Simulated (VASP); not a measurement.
# Sn (Fd-3m) in VASP: notebook

Sn is run at these levels: LDA; tasks: relaxation of cell and atoms, single point.

All numbers are computed with VASP 6.6.1; they aren't measurements. Logs are shortened: lines on timing, memory, paths and dates and some standing lists are left out, and cuts for length are marked.

## 1. The cell of the first run

It takes space group Fd-3m (No. 227, cubic). The conventional cell has a = 6.470 Å, b = 6.470 Å, c = 6.470 Å, α = 90.00°, β = 90.00°, γ = 90.00°. Within 3.7 Å of Sn (site symmetry -43m) lie 4 Sn at 2.80 Å.

This isn't the form of Sn at room conditions, which is tetragonal (white tin).

## 2. Relaxation of cell and atoms, LDA

INCAR reads:

```
ALGO     = Normal         # electronic algorithm
EDIFF    = 1E-7           # SCF threshold, eV
EDIFFG   = -0.01          # ionic threshold
ENCUT    = 500            # plane-wave cutoff, eV
GGA_COMPAT= False        
IBRION   = 2              # ionic algorithm
ISIF     = 3              # what is computed and relaxed
ISMEAR   = 0              # smearing method
LASPH    = True           # aspherical terms in the spheres
LCHARG   = False          # write CHGCAR
LREAL    = False          # projectors in reciprocal space
LWAVE    = False          # write WAVECAR
NELM     = 120            # most SCF steps
NELMIN   = 4            
NSW      = 60             # ionic steps
PREC     = Accurate       # precision mode
SIGMA    = 0.05           # smearing width, eV
```

KPOINTS reads:

```
k-points
0
Gamma
  6 6 6
```

POSCAR reads:

```
Sn
1.0
    0.0000000000      3.2350000000      3.2350000000
    3.2350000000      0.0000000000      3.2350000000
    3.2350000000      3.2350000000      0.0000000000
Sn
2
Direct
    0.0000000000      0.0000000000      0.0000000000
    0.2500000000      0.2500000000      0.2500000000
```

Potentials or basis: VASP PAW LDA potentials, release 64 (Sn_d).

On the command line:

```sh
$ cat potpaw_LDA.64/Sn_d/POTCAR > POTCAR
$ mpirun -np 1 vasp_std > vasp.out
```

OUTCAR:

```text
EDIFF = 1E-7
   EDIFFG = -0.01
   ENCUT = 500
   IBRION = 2
   ISIF = 3
   ISMEAR = 0
   LASPH = True
   LREAL = False
   NELM = 120
   NELMIN = 4
   NSW = 60
   PREC = Accurate

 ion  position               nearest neighbor table
   1  0.000  0.000  0.000-   2 2.80   2 2.80   2 2.80   2 2.80
   2  0.250  0.250  0.250-   1 2.80   1 2.80   1 2.80   1 2.80

  LATTYP: Found a face centered cubic cell.
 ALAT       =     6.4700000000

  Lattice vectors:

 A1 = (   0.0000000000,   3.2350000000,   3.2350000000)
 A2 = (   3.2350000000,   0.0000000000,   3.2350000000)
 A3 = (   3.2350000000,   3.2350000000,   0.0000000000)

Analysis of symmetry for initial positions (statically):
=====================================================================
 Subroutine PRICEL returns:
 Original cell was already a primitive cell.

 Routine SETGRP: Setting up the symmetry group for a
 face centered cubic supercell.

 Subroutine GETGRP returns: Found 48 space group operations
 (whereof 24 operations were pure point group operations)
 out of a pool of 48 trial point group operations.

The static configuration has the point symmetry T_d .
 The point group associated with its full space group is O_h .

Analysis of symmetry for dynamics (positions and initial velocities):
=====================================================================
 Subroutine PRICEL returns:
 Original cell was already a primitive cell.

 Routine SETGRP: Setting up the symmetry group for a
 face centered cubic supercell.

 Subroutine GETGRP returns: Found 48 space group operations
 (whereof 24 operations were pure point group operations)
 out of a pool of 48 trial point group operations.

The dynamic configuration has the point symmetry T_d .
 The point group associated with its full space group is O_h .

 Subroutine INISYM returns: Found 48 space group operations
 (whereof 24 operations are pure point group operations),
 and found     1 'primitive' translations

[... 142 lines left out ...]
  -------------------------------------------------------------------------------------
  Total        0.0576086      0.0576086      0.0576086      0.0000000      0.0000000     -0.0000000
  in kB        1.3631549      1.3631549      1.3631549      0.0000000      0.0000000     -0.0000000
  external PRESSURE =       1.3631549 kB  Pullay stress =       0.0000000 kB

 VOLUME and BASIS-vectors are now :
 -----------------------------------------------------------------------------
  energy-cutoff  :      500.00
  volume of cell :       67.71
      direct lattice vectors                 reciprocal lattice vectors
     0.000000000  3.235000000  3.235000000    -0.154559505  0.154559505  0.154559505
     3.235000000  0.000000000  3.235000000     0.154559505 -0.154559505  0.154559505
     3.235000000  3.235000000  0.000000000     0.154559505  0.154559505 -0.154559505

 POSITION                                       TOTAL-FORCE (eV/Angst)
 -----------------------------------------------------------------------------------
      0.00000      0.00000      0.00000         0.000000      0.000000      0.000000
      1.61750      1.61750      1.61750        -0.000000     -0.000000     -0.000000
 -----------------------------------------------------------------------------------
    total drift:                                0.000000      0.000000      0.000000

  FREE ENERGIE OF THE ION-ELECTRON SYSTEM (eV)
  ---------------------------------------------------
  free  energy   TOTEN  =        -8.9064390073 eV

  energy  without entropy=       -8.9059166010  energy(sigma->0) =       -8.90617780

--------------------------------------- Ionic step        2  -------------------------------------------

 number of electron      28.0000005 magnetization

 Free energy of the ion-electron system (eV)
  ---------------------------------------------------
  ext. energy  EPLUGINS =         0.00000000
  ---------------------------------------------------
  free energy    TOTEN  =        -8.90652933 eV

  energy without entropy =       -8.90600692  energy(sigma->0) =       -8.90626812

 E-fermi :   5.3322     XC(G=0):  -9.2120

 val. band max:        5.0648881671   @ k =   0.1667   0.0000   0.0000
 cond. band min:       5.3321833820   @ k =   0.5000   0.0000   0.0000
 fundamental gap:      0.2672952150
 Fermi energy:         5.3321832932

 k-point     1 :       0.0000    0.0000    0.0000
  band No.  band energies     occupation
      1     -16.1952      2.00000
      2     -16.1952      2.00000
      3     -16.1952      2.00000
      4     -16.1332      2.00000
      5     -16.1332      2.00000
      6     -15.8168      2.00000
[... 313 lines left out ...]
      5     -15.9723      2.00000
      6     -15.9723      2.00000
[... 10 lines left out ...]
     17      10.7466      0.00000
     18      10.7466      0.00000

------------------------ aborting loop because EDIFF is reached ----------------------------------------

  FORCE on cell =-STRESS in cart. coord.  units (eV):
  Direction    XX          YY          ZZ          XY          YZ          ZX
  --------------------------------------------------------------------------------------
  -------------------------------------------------------------------------------------
  Total       -0.0191833     -0.0191833     -0.0191833      0.0000000      0.0000000      0.0000000
  in kB       -0.4520339     -0.4520339     -0.4520339      0.0000000      0.0000000      0.0000000
  external PRESSURE =      -0.4520339 kB  Pullay stress =       0.0000000 kB

 VOLUME and BASIS-vectors are now :
 -----------------------------------------------------------------------------
  energy-cutoff  :      500.00
  volume of cell :       67.99
      direct lattice vectors                 reciprocal lattice vectors
     0.000000000  3.239495344  3.239495344    -0.154345028  0.154345028  0.154345028
     3.239495344  0.000000000  3.239495344     0.154345028 -0.154345028  0.154345028
     3.239495344  3.239495344  0.000000000     0.154345028  0.154345028 -0.154345028

 POSITION                                       TOTAL-FORCE (eV/Angst)
 -----------------------------------------------------------------------------------
      0.00000      0.00000      0.00000         0.000000      0.000000      0.000000
      1.61975      1.61975      1.61975        -0.000000     -0.000000     -0.000000
 -----------------------------------------------------------------------------------
    total drift:                                0.000000      0.000000      0.000000

  FREE ENERGIE OF THE ION-ELECTRON SYSTEM (eV)
  ---------------------------------------------------
  free  energy   TOTEN  =        -8.9065293255 eV

  energy  without entropy=       -8.9060069210  energy(sigma->0) =       -8.90626812

 reached required accuracy - stopping structural energy minimisation
```

Wall time 20 s (1 thread of Intel Xeon (Emerald Rapids), shared host); peak memory 0.18 GiB.

What came out:

* Free energy: -8.9065 eV
* Relaxed volume: 34.00 Å³/atom
* Relaxed cell: a = 4.581 Å, b = 4.581 Å, c = 4.581 Å, α = 60.00°, β = 60.00°, γ = 60.00°
* Space group after relaxing (to 0.1 Å): Fd-3m (No. 227)
* Energy gained by relaxing: 0.0 meV/atom
* Ionic steps: 2
* Pressure after relaxing: 0.0 GPa
* Band gap on the k mesh: zero (bands 14 and 15 overlap by 0.18 eV)

Final structure:
```xyz
2
Lattice="0.0000 3.2395 3.2395 3.2395 0.0000 3.2395 3.2395 3.2395 0.0000" Properties=species:S:1:pos:R:3 pbc="T T T"
Sn    0.0000    0.0000    0.0000
Sn    1.6197    1.6197    1.6197
```

Levels at points of the mesh, in eV from the Fermi level:
| k point | band 11 | band 12 | band 13 | band 14 | band 15 | band 16 | band 17 | band 18 |
| --- | --- | --- | --- | --- | --- | --- | --- | --- |
| (0.00, 0.00, 0.00) | -10.59 | -0.67 | 0.18 | 0.18 | 0.18 | 2.24 | 2.24 | 2.24 |
| (0.50, 0.00, 0.00) | -8.96 | -6.26 | -1.03 | -1.03 | 0.00 | 3.31 | 3.31 | 5.62 |
| (0.50, 0.50, 0.00) | -7.48 | -7.48 | -2.39 | -2.39 | 0.85 | 0.85 | 7.77 | 7.77 |

Caveat: spin-orbit coupling is left out, which moves the levels of the heavy elements.

(Part 1 of 2 ends here.)

The gap in the log of VASP goes by the Fermi energy; the results here count the filled bands.